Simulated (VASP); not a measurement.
# B2As3 (P-1) in VASP: relaxation of cell and atoms with PBE

Aim: the relaxation of cell and atoms of B2As3 with PBE.

Program: VASP 6.6.1. These are calculated values, not measurements. Logs are shortened: lines on timing, memory, paths and dates and some standing lists are left out, and cuts for length are marked.

## 1. The cell of the first run

The typed cell holds 10 atoms: a = 3.461 Å, b = 3.464 Å, c = 14.983 Å, α = 90.53°, β = 90.30°, γ = 119.95°.

## 2. Relaxation of cell and atoms, PBE

File INCAR:

```
ALGO = Fast ; EDIFF = 1E-6
EDIFFG = -0.01 ; ENCUT = 600
GGA = PE ; IBRION = 2
ISIF = 3 ; ISMEAR = 0
LASPH = T ; LCHARG = F
LREAL = F ; LWAVE = F
NELM = 100 ; NSW = 100
PREC = Accurate ; SIGMA = 0.1
```

File KPOINTS:

```
k-points
0
Gamma
  10 10 2
```

File POSCAR:

```
B2As3
1.0
    3.4606569528      0.0000000000      0.0000000000
   -1.7294434339      3.0016249746      0.0000000000
   -0.0791635625     -0.2064903415     14.9816397733
B As
4 6
Direct
    0.1705959690      0.3426366530      0.8159236593
    0.8286149677      0.6697441524      0.6299103562
    0.8294040310      0.6573633470      0.1840763407
    0.1713850323      0.3302558476      0.3700896438
    0.3154984004      0.6323825976      0.9484482729
    0.8349557126      0.6731866398      0.7699759419
    0.4926421057      0.0002136352      0.5867224864
    0.6845015996      0.3676174024      0.0515517271
    0.1650442874      0.3268133602      0.2300240581
    0.5073578943      0.9997863648      0.4132775136
```

Potentials or basis: VASP PAW PBE potentials, release 64 (B, As).

Launch:

```sh
cat potpaw_PBE.64/B/POTCAR potpaw_PBE.64/As/POTCAR > POTCAR
mpirun -np 1 vasp_std > vasp.out
```

OUTCAR:

```text
EDIFF = 1E-6
   EDIFFG = -0.01
   ENCUT = 600
   GGA = PE
   IBRION = 2
   ISIF = 3
   ISMEAR = 0
   LASPH = T
   LREAL = F
   NELM = 100
   NSW = 100
   PREC = Accurate

 ion  position               nearest neighbor table
   1  0.171  0.343  0.816-   6 2.11   6 2.12   6 2.12   5 2.16
   2  0.829  0.670  0.630-   6 2.10   7 2.10   7 2.10   7 2.10
   3  0.829  0.657  0.184-   9 2.11   9 2.12   9 2.12   8 2.16
   4  0.171  0.330  0.370-   9 2.10  10 2.10  10 2.10  10 2.10
   5  0.315  0.632  0.948-   1 2.16   8 2.46   8 2.46   8 2.68
   6  0.835  0.673  0.770-   2 2.10   1 2.11   1 2.12   1 2.12
   7  0.493  0.000  0.587-   2 2.10   2 2.10   2 2.10  10 2.60
   8  0.685  0.368  0.052-   3 2.16   5 2.46   5 2.46   5 2.68
   9  0.165  0.327  0.230-   4 2.10   3 2.11   3 2.12   3 2.12
  10  0.507  1.000  0.413-   4 2.10   4 2.10   4 2.10   7 2.60

  LATTYP: Found a triclinic cell.
 ALAT       =     3.4606569528
 B/A-ratio  =     1.7324955901
 C/A-ratio  =     4.7437256516
 COS(alpha) =     0.0016233418
 COS(beta)  =     0.2060903730
 COS(gamma) =     0.8656554536

  Lattice vectors:

 A1 = (  -3.4606569528,   0.0000000000,   0.0000000000)
 A2 = (  -5.1901003867,   3.0016249746,   0.0000000000)
 A3 = (  -3.3832634753,  -5.7967596077, -14.9816397733)

Analysis of symmetry for initial positions (statically):
=====================================================================
 Subroutine PRICEL returns:
 Original cell was already a primitive cell.

 Routine SETGRP: Setting up the symmetry group for a
 triclinic supercell.

 Subroutine GETGRP returns: Found  2 space group operations
 (whereof  2 operations were pure point group operations)
 out of a pool of  2 trial point group operations.

The static configuration has the point symmetry S_2 .

Analysis of symmetry for dynamics (positions and initial velocities):
=====================================================================
 Subroutine PRICEL returns:
 Original cell was already a primitive cell.

 Routine SETGRP: Setting up the symmetry group for a
 triclinic supercell.

 Subroutine GETGRP returns: Found  2 space group operations
 (whereof  2 operations were pure point group operations)
 out of a pool of  2 trial point group operations.

The dynamic configuration has the point symmetry S_2 .

 Subroutine INISYM returns: Found  2 space group operations
 (whereof  2 operations are pure point group operations),
 and found     1 'primitive' translations

----------------------------------------------------------------------------------------

                                     Primitive cell

  volume of cell :     155.6232

  direct lattice vectors                    reciprocal lattice vectors
     3.460656953  0.000000000  0.000000000     0.288962476  0.166491237  0.003821620
    -1.729443434  3.001624975  0.000000000     0.000000000  0.333152878  0.004591811
    -0.079163563 -0.206490342 14.981639773     0.000000000  0.000000000  0.066748368

  length of vectors
     3.460656953  3.464206558 14.983271853     0.333516490  0.333184521  0.066748368

  position of ions in fractional coordinates (direct lattice)
     0.170595969  0.342636653  0.815923659
     0.828614968  0.669744152  0.629910356
     0.829404031  0.657363347  0.184076341
     0.171385032  0.330255848  0.370089644
     0.315498400  0.632382598  0.948448273
     0.834955713  0.673186640  0.769975942
     0.492642106  0.000213635  0.586722486
     0.684501600  0.367617402  0.051551727
     0.165044287  0.326813360  0.230024058
     0.507357894  0.999786365  0.413277514

  ion indices of the primitive-cell ions
   primitive index   ion index
                 1           1
                 2           2
                 3           3
                 4           4
                 5           5
                 6           6
                 7           7
                 8           8
                 9           9
                10          10

----------------------------------------------------------------------------------------

 KPOINTS: k-points

Automatic generation of k-mesh.
 Grid dimensions read from file:
 generate k-points for:   10   10    2

 Generating k-lattice:

  Cartesian coordinates                     Fractional coordinates (reciprocal lattice)
     0.028896248  0.016649124  0.000382162     0.100000000  0.000000000 -0.000000000
     0.000000000  0.033315288  0.000459181     0.000000000  0.100000000  0.000000000
     0.000000000  0.000000000  0.033374184     0.000000000  0.000000000  0.500000000

  Length of vectors
     0.033351649  0.033318452  0.033374184

  Shift w.r.t. Gamma in fractional coordinates (k-lattice)
     0.000000000  0.000000000  0.000000000

 Subroutine IBZKPT returns following result:
 ===========================================

 Found    104 irreducible k-points:

 Following reciprocal coordinates:
            Coordinates               Weight
  0.000000  0.000000  0.000000      1.000000
  0.100000 -0.000000  0.000000      2.000000
  0.200000 -0.000000  0.000000      2.000000
  0.300000 -0.000000  0.000000      2.000000
  0.400000 -0.000000  0.000000      2.000000
  0.500000  0.000000  0.000000      1.000000
[... 16 lines left out ...]
 -0.400000  0.200000  0.000000      2.000000
 -0.300000  0.200000 -0.000000      2.000000
 [... further k-points ...]
   k-points           NKPTS =    104   k-points in BZ     NKDIM =    104   number of bands    NBANDS=     27
   number of dos      NEDOS =    301   number of ions     NIONS =     10
   total plane-waves  NPLWV =  94080
   dimension x,y,z NGX =    28 NGY =   28 NGZ =  120
   dimension x,y,z NGXF=    56 NGYF=   56 NGZF=  240
   ions per type =               4   6
   NGX,Y,Z   is equivalent  to a cutoff of  13.45, 13.44, 13.31 a.u.
   NGXF,Y,Z  is equivalent  to a cutoff of  26.90, 26.87, 26.63 a.u.
 SYSTEM =  unknown system
   PREC   = accura    normal or accurate (medium, high low for compatibility)
   ISTART =      0    job   : 0-new  1-cont  2-samecut
   ICHARG =      2    charge: 1-file 2-atom 10-const
   ISPIN  =      1    spin polarized calculation?
   LNONCOLLINEAR =      F non collinear calculations
   LSORBIT =      F    spin-orbit coupling
   LASPH  =      T    aspherical Exc in radial PAW
   ENCUT  =  600.0 eV  44.10 Ry    6.64 a.u.   6.91  6.92 29.93*2*pi/ulx,y,z
   NELM   =    100;   NELMIN=  2; NELMDL= -5     # of ELM steps
   EDIFF  = 0.1E-05   stopping-criterion for ELM
   LREAL  =      F    real-space projection
   EDIFFG = -.1E-01   stopping-criterion for IOM
   NSW    =    100    number of steps for IOM
   IBRION =      2    ionic relax: 0-MD 1-quasi-New 2-CG
   NFREE  =      1    steps in history (QN), initial steepest desc. (CG)
   ISIF   =      3    stress and relaxation
   ISYM   =      2    0-nonsym 1-usesym 2-fastsym
   POTIM  = 0.5000    time-step for ionic-motion
   TEBEG  =    0.0;   TEEND  =   0.0 temperature during run
   PSTRESS=    0.0 pullay stress
   NELECT =      42.0000    total number of electrons
   NUPDOWN=      -1.0000    fix difference up-down
   EMIN   =  10.00;   EMAX   =-10.00  energy-range for DOS
   EFERMI =   0.00;   METHOD = LEGACY
   ISMEAR =     0;   SIGMA  =   0.10  broadening in eV -4-tet -1-fermi 0-gaus
   EFERMI_NEDOS =   21; number of points for ismear=-14 and -15
   IALGO  =     68    algorithm
   IMIX   =      4    mixing-type and parameters
     AMIX     =   0.40;   BMIX     =  1.00
     AMIX_MAG =   1.60;   BMIX_MAG =  1.00
  volume/ion in A,a.u.               =      15.56       105.02
  Fermi-wavevector in a.u.,A,eV,Ry     =   1.057953  1.999242 15.228526  1.119265
  Thomas-Fermi vector in A             =   2.193245
   LORBIT       =      0    0 simple, 1 ext, 2 COOP (PROOUT), +10 PAW based schemes
   GGA     = PE    functional components
   LHFCALC =     F    Hartree Fock is set to
   AEXX    =    0.0000 exact exchange contribution
   IVDW    =     0    specifies the selected vdW correction
   LEPSILON=     F    determine dielectric tensor
   LRPA    =     F    only Hartree local field effects (RPA)
 conjugate gradient relaxation of ions
 non-spin polarized calculation
 RMM-DIIS sequential band-by-band and
 Gauss-broadening in eV      SIGMA  =   0.10
  energy-cutoff  :      600.00
  volume of cell :      155.62
 maximum number of plane-waves:      5222
   NGX = 13   NGY = 13   NGZ = 59

--------------------------------------- Ionic step        1  -------------------------------------------

 number of electron      41.9999999 magnetization

 Free energy of the ion-electron system (eV)
  ---------------------------------------------------
  ext. energy  EPLUGINS =         0.00000000
  ---------------------------------------------------
  free energy    TOTEN  =       -52.66581535 eV

  energy without entropy =      -52.65135640  energy(sigma->0) =      -52.65858588

------------------------ aborting loop because EDIFF is reached ----------------------------------------

  FORCE on cell =-STRESS in cart. coord.  units (eV):
  Direction    XX          YY          ZZ          XY          YZ          ZX
  --------------------------------------------------------------------------------------
  -------------------------------------------------------------------------------------
  Total        0.3787162      0.4168988      0.5153754     -0.0411715      0.2316314     -0.0394788
  in kB        3.8989722      4.2920713      5.3059106     -0.4238699      2.3847001     -0.4064431
  external PRESSURE =       4.4989847 kB  Pullay stress =       0.0000000 kB
[... 113 lines left out ...]
  FREE ENERGIE OF THE ION-ELECTRON SYSTEM (eV)
  ---------------------------------------------------
  free  energy   TOTEN  =       -52.6678325739 eV

  energy  without entropy=      -52.6536420963  energy(sigma->0) =      -52.66073734

[... ionic steps 4 to 11 ...]

--------------------------------------- Ionic step       12  -------------------------------------------

 number of electron      41.9999999 magnetization

------------------------ aborting loop because EDIFF is reached ----------------------------------------

  FORCE on cell =-STRESS in cart. coord.  units (eV):
  Direction    XX          YY          ZZ          XY          YZ          ZX
  --------------------------------------------------------------------------------------
  -------------------------------------------------------------------------------------
  Total       -0.0314236     -0.0060140      0.0322198     -0.0046161      0.0160104     -0.0045053
  in kB       -0.3225860     -0.0617383      0.3307594     -0.0473872      0.1643586     -0.0462499
  external PRESSURE =      -0.0178550 kB  Pullay stress =       0.0000000 kB
[... 73 lines left out ...]
  energy  without entropy=      -52.6557432534  energy(sigma->0) =      -52.66248546

--------------------------------------- Ionic step       14  -------------------------------------------

 number of electron      41.9999998 magnetization

 Free energy of the ion-electron system (eV)
  ---------------------------------------------------
  ext. energy  EPLUGINS =         0.00000000
  ---------------------------------------------------
  free energy    TOTEN  =       -52.66927331 eV

  energy without entropy =      -52.65580617  energy(sigma->0) =      -52.66253974

 E-fermi :   6.3120     XC(G=0): -10.3385

 val. band max:        6.3097467780   @ k =   0.0000   0.4000   0.5000
 cond. band min:       6.3284959165   @ k =   0.3000   0.1000   0.0000
 fundamental gap:      0.0187491385
 Fermi energy:         6.3120169405

 k-point     1 :       0.0000    0.0000    0.0000
  band No.  band energies     occupation
      1      -9.4513      2.00000
      2      -8.8825      2.00000
      3      -8.8794      2.00000
      4      -7.4813      2.00000
      5      -7.3407      2.00000
      6      -3.8595      2.00000
[... 709 lines left out ...]
     26       9.0147      0.00000
     27       9.2487      0.00000

 [... further k-points ...]

------------------------ aborting loop because EDIFF is reached ----------------------------------------

  FORCE on cell =-STRESS in cart. coord.  units (eV):
  Direction    XX          YY          ZZ          XY          YZ          ZX
  --------------------------------------------------------------------------------------
  -------------------------------------------------------------------------------------
  Total        0.0223886     -0.0165553     -0.0052551     -0.0059458      0.0138562     -0.0028085
  in kB        0.2298567     -0.1699673     -0.0539522     -0.0610439      0.1422573     -0.0288337
  external PRESSURE =       0.0019791 kB  Pullay stress =       0.0000000 kB
[... 25 lines left out ...]
  FREE ENERGIE OF THE ION-ELECTRON SYSTEM (eV)
  ---------------------------------------------------
  free  energy   TOTEN  =       -52.6692733140 eV

  energy  without entropy=      -52.6558061745  energy(sigma->0) =      -52.66253974

 reached required accuracy - stopping structural energy minimisation
```

It took 72 min on 1 thread of Oxide Virtual Turin-like, shared host; peak memory 0.57 GiB.

What came out:

```
Free energy                           : -52.6693 eV
Relaxed volume                        : 15.61 Å³/atom
Relaxed cell                          : a = 3.464 Å, b = 3.470 Å, c = 14.986 Å, α = 90.11°, β = 90.30°, γ = 119.96°
Space group after relaxing (to 0.1 Å) : C2/m (No. 12)
Energy gained by relaxing             : 0.3 meV/atom
Ionic steps                           : 14
Pressure after relaxing               : 0.0 GPa
Largest force after relaxing          : 0.007 eV/Å
Band gap on the k mesh                : zero (bands 21 and 22 overlap by 1.08 eV)
```

Forces on the atoms (eV/Å):
```
B    0.000  0.000 -0.007
B    0.002  0.002  0.005
B    0.000  0.000  0.007
B   -0.002 -0.002 -0.005
As   0.002 -0.002  0.000
As   0.000  0.002 -0.003
As   0.002  0.003  0.005
As  -0.002  0.002  0.000
As   0.000 -0.002  0.003
As  -0.002 -0.003 -0.005
```

The path:
```csv
step,energy change (eV),largest force (eV/Å),pressure (GPa),volume (Å³)
1,0.0000,0.0815,0.45,155.62
2,-0.0019,0.0286,-0.29,156.61
3,-0.0020,0.0352,-0.14,156.40
4,-0.0026,0.0219,-0.06,156.25
5,-0.0027,0.0236,0.01,156.12
6,-0.0029,0.0186,0.01,156.09
7,-0.0030,0.0242,0.01,156.08
8,-0.0031,0.0165,0.00,156.08
9,-0.0031,0.0258,0.00,156.08
10,-0.0032,0.0164,0.00,156.08
11,-0.0033,0.0172,0.00,156.08
12,-0.0034,0.0132,0.00,156.07
13,-0.0034,0.0115,0.00,156.06
14,-0.0035,0.0069,0.00,156.06
```

Final structure:
```
B As
1.0
     3.46440   -0.00077    0.00017
    -1.73198    3.00634    0.01277
    -0.07849   -0.14254   14.98482
B As
4 6
Direct
  0.16792 0.33880 0.81661
  0.83034 0.67239 0.62997
  0.83208 0.66120 0.18339
  0.16966 0.32761 0.37003
  0.31705 0.63537 0.94846
  0.83328 0.67119 0.77016
  0.49559 0.00505 0.58650
  0.68295 0.36463 0.05154
  0.16672 0.32881 0.22984
  0.50441 0.99495 0.41351
```
